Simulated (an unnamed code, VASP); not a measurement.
Re3B: VASP beside the unnamed code

```xyz
8
Lattice="1.4327 -4.6404 0.0000 1.4327 4.6404 0.0000 0.0000 0.0000 7.2377" Properties=species:S:1:pos:R:3 pbc="T T T"
Re    1.4327   -0.7020    1.8094
Re    1.4327    0.7020    5.4283
Re    1.4327   -3.4057    0.4714
Re    1.4327    3.4057    4.0902
Re    1.4327    3.4057    6.7664
Re    1.4327   -3.4057    3.1475
B     1.4327    2.2783    1.8094
B     1.4327   -2.2783    5.4283
```

Alike in both runs: functional LDA; k mesh 12 × 12 × 6; occupations gaussian, width 0.1 eV; no spin polarisation.

The unnamed code relaxed the structure, and its values are those at the end. VASP's run is a single point on that final structure, the one shown.

|  | VASP | unnamed code |
| --- | --- | --- |
| version | VASP 6.6.1 | unnamed code |
| potentials or method | VASP PAW LDA potentials, release 64 (Re_sv_GW, B) | scalar-relativistic, plane waves, PAW |
| plane-wave cutoff (eV) | 560 | 420 |
| valence electrons in the cell | 96 | 96 |

The unnamed code gave:

- gap on the k mesh at the Fermi level (eV): none
- pressure (GPa): 0.0
- rms of the force components (eV/Å): 0.001

Question: Estimate VASP's values.

Answer: gap on the k mesh at the Fermi level (eV): none; pressure (GPa): 0.2; rms of the force components (eV/Å): 0.007.

LDA's correlation is that of Perdew and Zunger in VASP and of Perdew and Wang (1992) in the unnamed code. A gap of «none» marks a metal or a gap that the smearing closes.

Spin-orbit coupling is off throughout.

Cost of the runs:

|  | VASP | unnamed code |
| --- | --- | --- |
| wall time | not given | 189 s |
| run on | 1 core | 2 threads |
| processor | Intel Xeon Platinum 8488C (Sapphire Rapids) | Arm Neoverse V2 |
| launch command | `mpirun -np 1 vasp_std > vasp.out` | `dft run input.yaml --threads 2 --pin off --max-ram 5120MiB --backend cpu --events-out ev --progress --plain --runs-dir out` |

Each time is that of a single run on a host shared with other jobs, which can slow it. The unnamed code's time covers its whole relaxation, of 7 steps. The unnamed code was a development build.
